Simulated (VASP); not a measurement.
# TiO2 in VASP: single point with PBEsol

Aim: the single point of TiO2 with PBEsol.

All numbers are computed with VASP 6.6.1; they aren't measurements. Logs are shortened: lines on timing, memory, paths and dates and some standing lists are left out, and cuts for length are marked.

## 1. The cell of the first run

The cell holds a slab with vacuum, 15 atoms: a = 2.939 Å, b = 4.591 Å, c = 25.978 Å, α = 90.00°, β = 90.00°, γ = 90.00°.

## 2. Single point, PBEsol

File INCAR:

```
SYSTEM = TiO2
PREC     = Accurate       ! precision mode
ENCUT    = 520            ! plane-wave cutoff, eV
EDIFF    = 1E-6           ! SCF threshold, eV
ISMEAR   = 0              ! smearing method
SIGMA    = 0.05           ! smearing width, eV
LREAL    = Auto         
LASPH    = .True.         ! aspherical terms in the spheres
NELM     = 100            ! most SCF steps
ALGO     = Normal         ! electronic algorithm
ISIF     = 2              ! what is computed and relaxed
LWAVE    = .False.        ! write WAVECAR
LCHARG   = .True.         ! write CHGCAR
LDIPOL   = .True.       
IDIPOL   = 3            
DIPOL    = 0.5 0.5 0.500
GGA      = PS             ! functional
LELF     = .True.         ! ELF
LVHAR    = .True.       
LVACPOTAV= .True.       
NBANDS   = 73             ! bands
```

File KPOINTS:

```
regular mesh
0
Gamma
  9 6 1
  0 0 0
```

File POSCAR:

```
TiO2
1.0
    2.9389940179      0.0000000000      0.0000000000
    0.0000000000      4.5912476121      0.0000000000
    0.0000000000      0.0000000000     25.9782355250
O Ti
10 5
Direct
    0.5000000000      0.1955612562      0.2887032105
    0.5000000000      0.8044387438      0.3578280092
    0.0000000000      0.3044387438      0.3770704056
    0.0000000000      0.6955612562      0.4461952043
    0.5000000000      0.1955612562      0.4654376007
    0.5000000000      0.8044387438      0.5345623993
    0.0000000000      0.3044387438      0.5538047957
    0.0000000000      0.6955612562      0.6229295944
    0.5000000000      0.1955612562      0.6421719908
    0.5000000000      0.8044387438      0.7112967895
    0.0000000000      0.0000000000      0.3232656099
    0.5000000000      0.5000000000      0.4116328049
    0.0000000000      0.0000000000      0.5000000000
    0.5000000000      0.5000000000      0.5883671951
    0.0000000000      0.0000000000      0.6767343901
```

Potentials or basis: VASP PAW PBE potentials, release 64 (O, Ti_sv).

Command:

```
$ cat potpaw_PBE.64/O/POTCAR potpaw_PBE.64/Ti_sv/POTCAR > POTCAR
$ mpirun -np 1 vasp_std > vasp.out
```

OUTCAR:

```text
SYSTEM = TiO2
   PREC = Accurate
   ENCUT = 520
   EDIFF = 1E-6
   ISMEAR = 0
   LREAL = Auto
   LASPH = .True.
   NELM = 100
   ISIF = 2
   GGA = PS

 ion  position               nearest neighbor table
   1  0.500  0.196  0.289-  11 1.94  11 1.94
   2  0.500  0.804  0.358-  11 1.94  11 1.94  12 1.98
   3  0.000  0.304  0.377-  12 1.94  12 1.94  11 1.98
   4  0.000  0.696  0.446-  12 1.94  12 1.94  13 1.98
   5  0.500  0.196  0.465-  13 1.94  13 1.94  12 1.98
   6  0.500  0.804  0.535-  13 1.94  13 1.94  14 1.98
   7  0.000  0.304  0.554-  14 1.94  14 1.94  13 1.98
   8  0.000  0.696  0.623-  14 1.94  14 1.94  15 1.98
   9  0.500  0.196  0.642-  15 1.94  15 1.94  14 1.98
  10  0.500  0.804  0.711-  15 1.94  15 1.94
  11  0.000  0.000  0.323-   2 1.94   2 1.94   1 1.94   1 1.94   3 1.98
  12  0.500  0.500  0.412-   3 1.94   3 1.94   4 1.94   4 1.94   2 1.98   5 1.98
  13  0.000  0.000  0.500-   5 1.94   6 1.94   5 1.94   6 1.94   4 1.98   7 1.98
  14  0.500  0.500  0.588-   8 1.94   8 1.94   7 1.94   7 1.94   9 1.98   6 1.98
  15  0.000  0.000  0.677-   9 1.94   9 1.94  10 1.94  10 1.94   8 1.98

  LATTYP: Found a simple orthorhombic cell.
 ALAT       =     2.9389940179
 B/A-ratio  =     1.5621833812
 C/A-ratio  =     8.8391590343

  Lattice vectors:

 A1 = (   2.9389940179,   0.0000000000,   0.0000000000)
 A2 = (   0.0000000000,   4.5912476121,   0.0000000000)
 A3 = (   0.0000000000,   0.0000000000,  25.9782355250)

Analysis of symmetry for initial positions (statically):
=====================================================================
 Subroutine PRICEL returns:
 Original cell was already a primitive cell.

 Routine SETGRP: Setting up the symmetry group for a
 simple orthorhombic supercell.

 Subroutine GETGRP returns: Found  4 space group operations
 (whereof  4 operations were pure point group operations)
 out of a pool of  8 trial point group operations.

The static configuration has the point symmetry C_2h.

Analysis of symmetry for dynamics (positions and initial velocities):
=====================================================================
 Subroutine PRICEL returns:
 Original cell was already a primitive cell.

 Routine SETGRP: Setting up the symmetry group for a
 simple orthorhombic supercell.

 Subroutine GETGRP returns: Found  4 space group operations
 (whereof  4 operations were pure point group operations)
 out of a pool of  8 trial point group operations.

The dynamic configuration has the point symmetry C_2h.

 Subroutine INISYM returns: Found  4 space group operations
 (whereof  4 operations are pure point group operations),
 and found     1 'primitive' translations

----------------------------------------------------------------------------------------

                                     Primitive cell

  volume of cell :     350.5412

  direct lattice vectors                    reciprocal lattice vectors
     2.938994018  0.000000000  0.000000000     0.340252479  0.000000000  0.000000000
     0.000000000  4.591247612  0.000000000     0.000000000  0.217805722  0.000000000
     0.000000000  0.000000000 25.978235525     0.000000000  0.000000000  0.038493761

  length of vectors
     2.938994018  4.591247612 25.978235525     0.340252479  0.217805722  0.038493761

  position of ions in fractional coordinates (direct lattice)
     0.500000000  0.195561256  0.288703211
     0.500000000  0.804438744  0.357828009
     0.000000000  0.304438744  0.377070406
     0.000000000  0.695561256  0.446195204
     0.500000000  0.195561256  0.465437601
     0.500000000  0.804438744  0.534562399
     0.000000000  0.304438744  0.553804796
     0.000000000  0.695561256  0.622929594
     0.500000000  0.195561256  0.642171991
     0.500000000  0.804438744  0.711296789
     0.000000000  0.000000000  0.323265610
     0.500000000  0.500000000  0.411632805
     0.000000000  0.000000000  0.500000000
     0.500000000  0.500000000  0.588367195
     0.000000000  0.000000000  0.676734390

  ion indices of the primitive-cell ions
   primitive index   ion index
                 1           1
                 2           2
                 3           3
                 4           4
                 5           5
                 6           6
                 7           7
                 8           8
                 9           9
                10          10
                11          11
                12          12
                13          13
                14          14
                15          15

----------------------------------------------------------------------------------------

 KPOINTS: regular mesh

Automatic generation of k-mesh.
 Grid dimensions read from file:
 generate k-points for:    9    6    1

 Generating k-lattice:

  Cartesian coordinates                     Fractional coordinates (reciprocal lattice)
     0.037805831  0.000000000  0.000000000     0.111111111  0.000000000  0.000000000
     0.000000000  0.036300954  0.000000000     0.000000000  0.166666667  0.000000000
     0.000000000  0.000000000  0.038493761     0.000000000  0.000000000  1.000000000

  Length of vectors
     0.037805831  0.036300954  0.038493761

  Shift w.r.t. Gamma in fractional coordinates (k-lattice)
     0.000000000  0.000000000  0.000000000

 Subroutine IBZKPT returns following result:
 ===========================================

 Found     20 irreducible k-points:

 Following reciprocal coordinates:
            Coordinates               Weight
  0.000000  0.000000  0.000000      1.000000
  0.111111  0.000000  0.000000      2.000000
  0.222222  0.000000  0.000000      2.000000
  0.333333  0.000000  0.000000      2.000000
  0.444444  0.000000  0.000000      2.000000
  0.000000  0.166667  0.000000      2.000000
[... 12 lines left out ...]
  0.333333  0.500000  0.000000      2.000000
  0.444444  0.500000  0.000000      2.000000
   k-points           NKPTS =     20   k-points in BZ     NKDIM =     20   number of bands    NBANDS=     73
   number of dos      NEDOS =    301   number of ions     NIONS =     15
   total plane-waves  NPLWV = 169344
   dimension x,y,z NGX =    24 NGY =   36 NGZ =  196
   dimension x,y,z NGXF=    48 NGYF=   72 NGZF=  392
   ions per type =              10   5
   NGX,Y,Z   is equivalent  to a cutoff of  13.58, 13.04, 12.54 a.u.
   NGXF,Y,Z  is equivalent  to a cutoff of  27.15, 26.07, 25.09 a.u.
 SYSTEM =  TiO2
   PREC   = accura    normal or accurate (medium, high low for compatibility)
   ISTART =      0    job   : 0-new  1-cont  2-samecut
   ICHARG =      2    charge: 1-file 2-atom 10-const
   ISPIN  =      1    spin polarized calculation?
   LNONCOLLINEAR =      F non collinear calculations
   LSORBIT =      F    spin-orbit coupling
   LASPH  =      T    aspherical Exc in radial PAW
   ENCUT  =  520.0 eV  38.22 Ry    6.18 a.u.   5.46  8.54 48.30*2*pi/ulx,y,z
   NELM   =    100;   NELMIN=  2; NELMDL= -5     # of ELM steps
   EDIFF  = 0.1E-05   stopping-criterion for ELM
   LREAL  =      T    real-space projection
   EDIFFG = 0.1E-04   stopping-criterion for IOM
   NSW    =      0    number of steps for IOM
   IBRION =     -1    ionic relax: 0-MD 1-quasi-New 2-CG
   NFREE  =      0    steps in history (QN), initial steepest desc. (CG)
   ISIF   =      2    stress and relaxation
   ISYM   =      2    0-nonsym 1-usesym 2-fastsym
   POTIM  = 0.5000    time-step for ionic-motion
   TEBEG  =    0.0;   TEEND  =   0.0 temperature during run
   PSTRESS=    0.0 pullay stress
   NELECT =     120.0000    total number of electrons
   NUPDOWN=      -1.0000    fix difference up-down
   EMIN   =  10.00;   EMAX   =-10.00  energy-range for DOS
   EFERMI =   0.00;   METHOD = LEGACY
   ISMEAR =     0;   SIGMA  =   0.05  broadening in eV -4-tet -1-fermi 0-gaus
   EFERMI_NEDOS =   21; number of points for ismear=-14 and -15
   IALGO  =     38    algorithm
   IMIX   =      4    mixing-type and parameters
     AMIX     =   0.40;   BMIX     =  1.00
     AMIX_MAG =   1.60;   BMIX_MAG =  1.00
  volume/ion in A,a.u.               =      23.37       157.70
  Fermi-wavevector in a.u.,A,eV,Ry     =   1.145220  2.164152 17.844431  1.311529
  Thomas-Fermi vector in A             =   2.281909
   LORBIT       =      0    0 simple, 1 ext, 2 COOP (PROOUT), +10 PAW based schemes
   GGA     = PS    functional components
   LHFCALC =     F    Hartree Fock is set to
   AEXX    =    0.0000 exact exchange contribution
   IVDW    =     0    specifies the selected vdW correction
   LEPSILON=     F    determine dielectric tensor
   LRPA    =     F    only Hartree local field effects (RPA)
 non-spin polarized calculation
 Gauss-broadening in eV      SIGMA  =   0.05
  energy-cutoff  :      520.00
  volume of cell :      350.54
 maximum number of plane-waves:      9491
 NGX is ok and might be reduce to    24

 dipolmoment           0.000000      0.000000      0.000000 electrons x Angstroem

 number of electron     120.0000011 magnetization

 dipolmoment           0.000000      0.000000     -0.000000 electrons x Angstroem

 Free energy of the ion-electron system (eV)
  ---------------------------------------------------
  ext. energy  EPLUGINS =         0.00000000
  ---------------------------------------------------
  free energy    TOTEN  =      -137.53619213 eV

  energy without entropy =     -137.53619213  energy(sigma->0) =     -137.53619213

 E-fermi :  -1.8979     XC(G=0):  -5.7580

 val. band max:       -2.1287220707   @ k =   0.0000   0.0000   0.0000
 cond. band min:      -0.0491199363   @ k =   0.0000   0.5000   0.0000
 fundamental gap:      2.0796021344
 Fermi energy:        -1.8978892996

 k-point     1 :       0.0000    0.0000    0.0000
  band No.  band energies     occupation
      1     -58.5720      2.00000
      2     -58.5657      2.00000
      3     -58.5590      2.00000
      4     -58.3089      2.00000
      5     -58.3089      2.00000
      6     -34.9962      2.00000
[... 64 lines left out ...]
     71       1.0592      0.00000
     72       1.2006      0.00000

 k-point     2 :       0.1111    0.0000    0.0000
  band No.  band energies     occupation
      1     -58.5663      2.00000
      2     -58.5604      2.00000
      3     -58.5541      2.00000
      4     -58.3037      2.00000
      5     -58.3037      2.00000
      6     -34.9822      2.00000
[... 64 lines left out ...]
     71       1.2504      0.00000
     72       1.2975      0.00000

 k-point     3 :       0.2222    0.0000    0.0000
  band No.  band energies     occupation
      1     -58.5519      2.00000
      2     -58.5471      2.00000
      3     -58.5419      2.00000
      4     -58.2906      2.00000
      5     -58.2906      2.00000
      6     -35.0028      2.00000
[... 1264 lines left out ...]
     71       1.5770      0.00000
     72       1.6683      0.00000

 k-point    20 :       0.4444    0.5000    0.0000
  band No.  band energies     occupation
      1     -58.5218      2.00000
      2     -58.5218      2.00000
      3     -58.5216      2.00000
      4     -58.2658      2.00000
      5     -58.2658      2.00000
      6     -35.2654      2.00000
[... 64 lines left out ...]
     71       1.5970      0.00000
     72       1.6063      0.00000
 [bands above 72 left out]

------------------------ aborting loop because EDIFF is reached ----------------------------------------

  FORCE on cell =-STRESS in cart. coord.  units (eV):
  Direction    XX          YY          ZZ          XY          YZ          ZX
  --------------------------------------------------------------------------------------
  -------------------------------------------------------------------------------------
  Total       -6.3206658     -3.9941221     -2.7558823      0.0000000      0.5248884      0.0000000
  in kB      -28.8891218    -18.2554629    -12.5959865      0.0000000      2.3990454      0.0000000
  external PRESSURE =     -19.9135238 kB  Pullay stress =       0.0000000 kB

 VOLUME and BASIS-vectors are now :
 -----------------------------------------------------------------------------
  energy-cutoff  :      520.00
  volume of cell :      350.54
      direct lattice vectors                 reciprocal lattice vectors
     2.938994018  0.000000000  0.000000000     0.340252479  0.000000000  0.000000000
     0.000000000  4.591247612  0.000000000     0.000000000  0.217805722  0.000000000
     0.000000000  0.000000000 25.978235525     0.000000000  0.000000000  0.038493761

 POSITION                                       TOTAL-FORCE (eV/Angst)
 -----------------------------------------------------------------------------------
      1.46950      0.89787      7.50000         0.000000     -2.218506      0.968689
      1.46950      3.69338      9.29574         0.000000     -1.119276     -0.028236
      0.00000      1.39775      9.79562         0.000000     -0.495675     -0.383282
      0.00000      3.19349     11.59136         0.000000     -0.065665     -0.067684
      1.46950      0.89787     12.09125         0.000000     -0.020217      0.020753
      1.46950      3.69338     13.88699         0.000000      0.020217     -0.020753
      0.00000      1.39775     14.38687        -0.000000      0.065665      0.067684
      0.00000      3.19349     16.18261         0.000000      0.495675      0.383282
      1.46950      0.89787     16.68250         0.000000      1.119276      0.028236
      1.46950      3.69338     18.47824         0.000000      2.218506     -0.968689
      0.00000      0.00000      8.39787         0.000000      3.800497     -0.561440
      1.46950      2.29562     10.69349         0.000000      0.124215     -0.034123
      0.00000      0.00000     12.98912         0.000000      0.000000      0.000000
      1.46950      2.29562     15.28474         0.000000     -0.124215      0.034123
      0.00000      0.00000     17.58037         0.000000     -3.800497      0.561440
 -----------------------------------------------------------------------------------
    total drift:                                0.000000      0.000000     -0.000000

  FREE ENERGIE OF THE ION-ELECTRON SYSTEM (eV)
  ---------------------------------------------------
  free  energy   TOTEN  =      -137.5361921330 eV

  energy  without entropy=     -137.5361921330  energy(sigma->0) =     -137.53619213

 vacuum level on the upper side and lower side of the slab         5.422         5.422
```

It took 22 min on 1 thread of AMD EPYC 7R13, shared host; peak memory 0.59 GiB.

What came out:

* Free energy: -137.5362 eV
* Largest force: 3.842 eV/Å
* Band gap on the k mesh: 2.08 eV (least direct gap 2.11 eV)

Forces in eV/Å, atoms in the order of the input:
```
O    0.000 -2.219  0.969
O    0.000 -1.119 -0.028
O    0.000 -0.496 -0.383
O    0.000 -0.066 -0.068
O    0.000 -0.020  0.021
O    0.000  0.020 -0.021
O    0.000  0.066  0.068
O    0.000  0.496  0.383
O    0.000  1.119  0.028
O    0.000  2.219 -0.969
Ti   0.000  3.800 -0.561
Ti   0.000  0.124 -0.034
Ti   0.000  0.000  0.000
Ti   0.000 -0.124  0.034
Ti   0.000 -3.800  0.561
```

Levels at points of the mesh, in eV from the valence-band top:
```tsv
k point	band 58	band 59	band 60	band 61	band 62	band 63
(0.00, 0.00, 0.00)	-0.28	-0.03	0.00	2.11	2.44	2.50
(0.00, 0.50, 0.00)	-0.41	-0.39	-0.37	2.08	2.37	2.43
```

Caveat: the PAW data sets were made with another functional, which shifts forces and pressure a little.
